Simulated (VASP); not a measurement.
**Sr: single point with LDA**

The system is Sr.

```
Sr
1.0
     0.00000    2.86750    2.86750
     2.86750    0.00000    2.86750
     2.86750    2.86750    0.00000
Sr
1
Direct
  0.00000 0.00000 0.00000
```

* Program: VASP 6.6.1
* Task: single point
* Functional: LDA
* Potentials or basis: VASP PAW LDA potentials, release 64 (Sr_sv)
* Cutoff: 500 eV
* k mesh: 12 × 12 × 12
* Occupations: gaussian, width 0.1 eV
* Spin: no spin polarisation

```yaml
Pressure: 0.5 GPa
```

Levels at points of the mesh, in eV from the Fermi level:
| k point | band 1 | band 2 | band 3 | band 4 | band 5 | band 6 | band 7 | band 8 | band 9 | band 10 |
| --- | --- | --- | --- | --- | --- | --- | --- | --- | --- | --- |
| (0.00, 0.00, 0.00) | -36.20 | -18.14 | -18.14 | -18.14 | -3.91 | 2.38 | 2.38 | 2.38 | 4.10 | 4.10 |
| (0.50, 0.00, 0.00) | -36.17 | -18.49 | -18.19 | -18.19 | -1.28 | 0.34 | 2.20 | 2.20 | 5.35 | 5.35 |
| (0.50, 0.50, 0.00) | -36.16 | -18.46 | -18.26 | -18.26 | -0.88 | 0.11 | 1.47 | 5.36 | 5.71 | 5.71 |

Wall time 26 s on 1 thread of Intel Xeon 8481C (shared host), peak memory 0.17 GiB.
